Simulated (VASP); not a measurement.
# SnSe2 (P-3m1) in VASP: notebook

The runs below take SnSe2 through single point, with PBEsol+D3(BJ).

Program: VASP 6.6.1. These are calculated values, not measurements. Logs are shortened: lines on timing, memory, paths and dates and some standing lists are left out, and cuts for length are marked.

### 1 The cell of the first run

Symmetry: P-3m1, No. 164, trigonal system. The conventional cell has a = 3.586 Å, b = 3.586 Å, c = 6.930 Å, α = 90.00°, β = 90.00°, γ = 120.00°. Sn (site symmetry -3m) has 6 Se at 2.70 Å and 6 Sn at 3.59 Å within 3.6 Å. Within 3.6 Å of Se (site symmetry 3m) lie 3 Sn at 2.70 Å and 6 Se at 3.59 Å.

### 2 Single point, PBEsol+D3(BJ)

INCAR reads:

```
SYSTEM = SnSe2
PREC = Accurate
ENCUT = 520
EDIFF = 1E-6
ISMEAR = 0
SIGMA = 0.05
LREAL = .False.
LASPH = .True.
NELM = 100
ALGO = Normal
ISIF = 2
LWAVE = .False.
LCHARG = .True.
GGA = PS
IVDW = 12
LELF = .True.
LVHAR = .True.
NBANDS = 20
```

KPOINTS reads:

```
Automatic mesh
0
Gamma
  12 12 6
  0 0 0
```

POSCAR reads:

```
SnSe2
1.0
    3.5862871595      0.0000000000      0.0000000000
   -1.7931435797      3.1058157854      0.0000000000
    0.0000000000      0.0000000000      6.9301657311
Sn Se
1 2
Direct
    0.0000000000      0.0000000000      0.0000000000
    0.3333333333      0.6666666667      0.2500000000
    0.6666666667      0.3333333333      0.7500000000
```

Potentials or basis: VASP PAW PBE potentials, release 64 (Sn_d, Se).

Launch:

```
cat potpaw_PBE.64/Sn_d/POTCAR potpaw_PBE.64/Se/POTCAR > POTCAR
mpirun -np 1 vasp_std > vasp.out
```

OUTCAR:

```text
SYSTEM = SnSe2
   PREC = Accurate
   ENCUT = 520
   EDIFF = 1E-6
   ISMEAR = 0
   LREAL = .False.
   LASPH = .True.
   NELM = 100
   ISIF = 2
   GGA = PS
   IVDW = 12
 IVDW          = 12

 ion  position               nearest neighbor table
   1  0.000  0.000  0.000-   2 2.70   3 2.70   2 2.70   3 2.70   3 2.70   2 2.70
   2  0.333  0.667  0.250-   1 2.70   1 2.70   1 2.70
   3  0.667  0.333  0.750-   1 2.70   1 2.70   1 2.70

  LATTYP: Found a hexagonal cell.
 ALAT       =     3.5862871595
 C/A-ratio  =     1.9324068104

  Lattice vectors:

 A1 = (   3.5862871595,   0.0000000000,   0.0000000000)
 A2 = (  -1.7931435797,   3.1058157854,   0.0000000000)
 A3 = (   0.0000000000,   0.0000000000,   6.9301657311)

Analysis of symmetry for initial positions (statically):
=====================================================================
 Subroutine PRICEL returns:
 Original cell was already a primitive cell.

 Routine SETGRP: Setting up the symmetry group for a
 hexagonal supercell.

 Subroutine GETGRP returns: Found 12 space group operations
 (whereof 12 operations were pure point group operations)
 out of a pool of 24 trial point group operations.

The static configuration has the point symmetry D_3d.

Analysis of symmetry for dynamics (positions and initial velocities):
=====================================================================
 Subroutine PRICEL returns:
 Original cell was already a primitive cell.

 Routine SETGRP: Setting up the symmetry group for a
 hexagonal supercell.

 Subroutine GETGRP returns: Found 12 space group operations
 (whereof 12 operations were pure point group operations)
 out of a pool of 24 trial point group operations.

The dynamic configuration has the point symmetry D_3d.

 Subroutine INISYM returns: Found 12 space group operations
 (whereof 12 operations are pure point group operations),
 and found     1 'primitive' translations

----------------------------------------------------------------------------------------

                                     Primitive cell

  volume of cell :      77.1906

  direct lattice vectors                    reciprocal lattice vectors
     3.586287159  0.000000000  0.000000000     0.278839913  0.160988299  0.000000000
    -1.793143580  3.105815785  0.000000000     0.000000000  0.321976598  0.000000000
     0.000000000  0.000000000  6.930165731     0.000000000  0.000000000  0.144296693

  length of vectors
     3.586287159  3.586287159  6.930165731     0.321976598  0.321976598  0.144296693

  position of ions in fractional coordinates (direct lattice)
     0.000000000  0.000000000  0.000000000
     0.333333333  0.666666667  0.250000000
     0.666666667  0.333333333  0.750000000

  ion indices of the primitive-cell ions
   primitive index   ion index
                 1           1
                 2           2
                 3           3

----------------------------------------------------------------------------------------

 KPOINTS: Automatic mesh

Automatic generation of k-mesh.
 Grid dimensions read from file:
 generate k-points for:   12   12    6

 Generating k-lattice:

  Cartesian coordinates                     Fractional coordinates (reciprocal lattice)
     0.023236659  0.013415692  0.000000000     0.083333333  0.000000000  0.000000000
     0.000000000  0.026831383  0.000000000     0.000000000  0.083333333  0.000000000
     0.000000000  0.000000000  0.024049449     0.000000000  0.000000000  0.166666667

  Length of vectors
     0.026831383  0.026831383  0.024049449

  Shift w.r.t. Gamma in fractional coordinates (k-lattice)
     0.000000000  0.000000000  0.000000000

 Subroutine IBZKPT returns following result:
 ===========================================

 Found    100 irreducible k-points:

 Following reciprocal coordinates:
            Coordinates               Weight
  0.000000  0.000000  0.000000      1.000000
  0.083333  0.000000  0.000000      6.000000
  0.166667  0.000000  0.000000      6.000000
  0.250000  0.000000  0.000000      6.000000
  0.333333  0.000000  0.000000      6.000000
  0.416667  0.000000  0.000000      6.000000
[... 16 lines left out ...]
  0.166667  0.000000  0.166667      6.000000
  0.000000  0.166667  0.166667      6.000000
 [... further k-points ...]
   k-points           NKPTS =    100   k-points in BZ     NKDIM =    100   number of bands    NBANDS=     20
   number of dos      NEDOS =    301   number of ions     NIONS =      3
   total plane-waves  NPLWV =  42336
   dimension x,y,z NGX =    28 NGY =   28 NGZ =   54
   dimension x,y,z NGXF=    56 NGYF=   56 NGZF=  108
   ions per type =               1   2
   NGX,Y,Z   is equivalent  to a cutoff of  12.98, 12.98, 12.95 a.u.
   NGXF,Y,Z  is equivalent  to a cutoff of  25.96, 25.96, 25.91 a.u.
 SYSTEM =  SnSe2
   PREC   = accura    normal or accurate (medium, high low for compatibility)
   ISTART =      0    job   : 0-new  1-cont  2-samecut
   ICHARG =      2    charge: 1-file 2-atom 10-const
   ISPIN  =      1    spin polarized calculation?
   LNONCOLLINEAR =      F non collinear calculations
   LSORBIT =      F    spin-orbit coupling
   LASPH  =      T    aspherical Exc in radial PAW
   ENCUT  =  520.0 eV  38.22 Ry    6.18 a.u.   6.67  6.67 12.89*2*pi/ulx,y,z
   NELM   =    100;   NELMIN=  2; NELMDL= -5     # of ELM steps
   EDIFF  = 0.1E-05   stopping-criterion for ELM
   LREAL  =      F    real-space projection
   EDIFFG = 0.1E-04   stopping-criterion for IOM
   NSW    =      0    number of steps for IOM
   IBRION =     -1    ionic relax: 0-MD 1-quasi-New 2-CG
   NFREE  =      0    steps in history (QN), initial steepest desc. (CG)
   ISIF   =      2    stress and relaxation
   ISYM   =      2    0-nonsym 1-usesym 2-fastsym
   POTIM  = 0.5000    time-step for ionic-motion
   TEBEG  =    0.0;   TEEND  =   0.0 temperature during run
   PSTRESS=    0.0 pullay stress
   NELECT =      26.0000    total number of electrons
   NUPDOWN=      -1.0000    fix difference up-down
   EMIN   =  10.00;   EMAX   =-10.00  energy-range for DOS
   EFERMI =   0.00;   METHOD = LEGACY
   ISMEAR =     0;   SIGMA  =   0.05  broadening in eV -4-tet -1-fermi 0-gaus
   EFERMI_NEDOS =   21; number of points for ismear=-14 and -15
   IALGO  =     38    algorithm
   IMIX   =      4    mixing-type and parameters
     AMIX     =   0.40;   BMIX     =  1.00
     AMIX_MAG =   1.60;   BMIX_MAG =  1.00
  volume/ion in A,a.u.               =      25.73       173.64
  Fermi-wavevector in a.u.,A,eV,Ry     =   1.139054  2.152501 17.652812  1.297445
  Thomas-Fermi vector in A             =   2.275758
   LORBIT       =      0    0 simple, 1 ext, 2 COOP (PROOUT), +10 PAW based schemes
   GGA     = PS    functional components
   LHFCALC =     F    Hartree Fock is set to
   AEXX    =    0.0000 exact exchange contribution
   IVDW    =    12    specifies the selected vdW correction
   LEPSILON=     F    determine dielectric tensor
   LRPA    =     F    only Hartree local field effects (RPA)
 non-spin polarized calculation
 Gauss-broadening in eV      SIGMA  =   0.05
  energy-cutoff  :      520.00
  volume of cell :       77.19
 maximum number of plane-waves:      2125
 NGX is ok and might be reduce to    28
   NGX = 13   NGY = 13   NGZ = 25

 number of electron      25.9999995 magnetization

 Free energy of the ion-electron system (eV)
  ---------------------------------------------------
  ext. energy  EPLUGINS =         0.00000000
  ---------------------------------------------------
  free energy    TOTEN  =       -12.67220920 eV

  energy without entropy =      -12.67078922  energy(sigma->0) =      -12.67149921

 E-fermi :   4.5969     XC(G=0):  -9.6143

 val. band max:        4.5950383266   @ k =   0.0000   0.4167   0.3333
 cond. band min:       4.6050102992   @ k =   0.0833   0.0000   0.3333
 fundamental gap:      0.0099719726
 Fermi energy:         4.5968743368

 k-point     1 :       0.0000    0.0000    0.0000
  band No.  band energies     occupation
      1     -17.0709      2.00000
      2     -17.0709      2.00000
      3     -17.0000      2.00000
      4     -16.9760      2.00000
      5     -16.9760      2.00000
      6     -10.0268      2.00000
[... 12 lines left out ...]
     19      13.5027      0.00000
     20      13.6280      0.00000

 k-point     2 :       0.0833    0.0000    0.0000
  band No.  band energies     occupation
      1     -17.0735      2.00000
      2     -17.0652      2.00000
      3     -16.9966      2.00000
      4     -16.9807      2.00000
      5     -16.9766      2.00000
      6      -9.9446      2.00000
[... 12 lines left out ...]
     19      12.7222      0.00000
     20      13.5150      0.00000

 k-point     3 :       0.1667    0.0000    0.0000
  band No.  band energies     occupation
      1     -17.0821      2.00000
      2     -17.0499      2.00000
      3     -16.9939      2.00000
      4     -16.9857      2.00000
      5     -16.9782      2.00000
      6      -9.7032      2.00000
[... 12 lines left out ...]
     19      12.7119      0.00000
     20      13.0727      0.00000

 k-point     4 :       0.2500    0.0000    0.0000
  band No.  band energies     occupation
      1     -17.0963      2.00000
      2     -17.0302      2.00000
      3     -17.0091      2.00000
      4     -16.9789      2.00000
      5     -16.9712      2.00000
      6      -9.3212      2.00000
[... 12 lines left out ...]
     19      12.5825      0.00000
     20      13.4693      0.00000

 k-point     5 :       0.3333    0.0000    0.0000
  band No.  band energies     occupation
      1     -17.1124      2.00000
      2     -17.0227      2.00000
      3     -17.0145      2.00000
      4     -16.9756      2.00000
      5     -16.9560      2.00000
      6      -8.8425      2.00000
[... 12 lines left out ...]
     19      12.2991      0.00000
     20      14.2380      0.00000
[... 353 lines left out ...]
      6      -9.9239      2.00000
[... 12 lines left out ...]
     19      12.4608      0.00000
     20      13.5729      0.00000

 k-point    22 :       0.0000    0.0833    0.1667
  band No.  band energies     occupation
      1     -17.0735      2.00000
      2     -17.0652      2.00000
      3     -16.9966      2.00000
      4     -16.9807      2.00000
      5     -16.9766      2.00000
      6      -9.9238      2.00000
[... 12 lines left out ...]
     19      12.6156      0.00000
     20      13.4187      0.00000

 k-point    23 :       0.1667    0.0000    0.1667
  band No.  band energies     occupation
      1     -17.0821      2.00000
      2     -17.0499      2.00000
      3     -16.9939      2.00000
      4     -16.9857      2.00000
      5     -16.9782      2.00000
      6      -9.6828      2.00000
[... 12 lines left out ...]
     19      12.7383      0.00000
     20      13.1596      0.00000

 k-point    24 :       0.0000    0.1667    0.1667
  band No.  band energies     occupation
      1     -17.0821      2.00000
      2     -17.0499      2.00000
      3     -16.9940      2.00000
      4     -16.9856      2.00000
      5     -16.9782      2.00000
      6      -9.6826      2.00000
[... 12 lines left out ...]
     19      12.6231      0.00000
     20      12.8158      0.00000

 [... further k-points ...]

------------------------ aborting loop because EDIFF is reached ----------------------------------------

 Edisp (eV)   -0.98118

 E8    (eV) :    -0.6457

  FORCE on cell =-STRESS in cart. coord.  units (eV):
  Direction    XX          YY          ZZ          XY          YZ          ZX
  --------------------------------------------------------------------------------------
  -------------------------------------------------------------------------------------
  Total       2.34978     2.34978    -3.58430     0.00000     0.00000     0.00000
  in kB      48.77231    48.77231   -74.39618     0.00000     0.00000     0.00000
  external pressure =        7.72 kB  Pullay stress =        0.00 kB

 VOLUME and BASIS-vectors are now :
 -----------------------------------------------------------------------------
  energy-cutoff  :      520.00
  volume of cell :       77.19
      direct lattice vectors                 reciprocal lattice vectors
     3.586287159  0.000000000  0.000000000     0.278839913  0.160988299  0.000000000
    -1.793143580  3.105815785  0.000000000     0.000000000  0.321976598  0.000000000
     0.000000000  0.000000000  6.930165731     0.000000000  0.000000000  0.144296693

 POSITION                                       TOTAL-FORCE (eV/Angst)
 -----------------------------------------------------------------------------------
      0.00000      0.00000      0.00000         0.000000      0.000000      0.000000
     -0.00000      2.07054      1.73254        -0.000000      0.000000     -0.627481
      1.79314      1.03527      5.19762         0.000000      0.000000      0.627481
 -----------------------------------------------------------------------------------
    total drift:                               -0.000000     -0.000000     -0.000000

  FREE ENERGIE OF THE ION-ELECTRON SYSTEM (eV)
  ---------------------------------------------------
  free  energy   TOTEN  =       -13.6533861657 eV

  energy  without entropy=      -13.6519661824  energy(sigma->0) =      -13.65267617
```

Run time: 70 s. Hardware: 1 thread of Intel Xeon 6975P-C, shared host; peak memory 0.31 GiB.

What came out:

```yaml
Free_energy: -13.6534 eV
Pressure: 0.8 GPa
Largest_force: 0.627 eV/Å
Band_gap_on_the_k_mesh: zero (band 13 reaches 4.61 eV, above the bottom of band 14 at 4.39 eV)
Dispersion_energy_per_atom: -0.327 eV
```

Forces on the atoms (eV/Å):
```
Sn   0.000  0.000  0.000
Se   0.000  0.000 -0.627
Se   0.000  0.000  0.627
```

Stress tensor (GPa, compression positive):
```
 4.88  0.00  0.00
 0.00  4.88  0.00
 0.00  0.00 -7.44
```

Caveat: the PAW data sets were made with another functional, which shifts forces and pressure a little; spin-orbit coupling is left out, which moves the levels of the heavy elements.

[end of part 1 of 2]
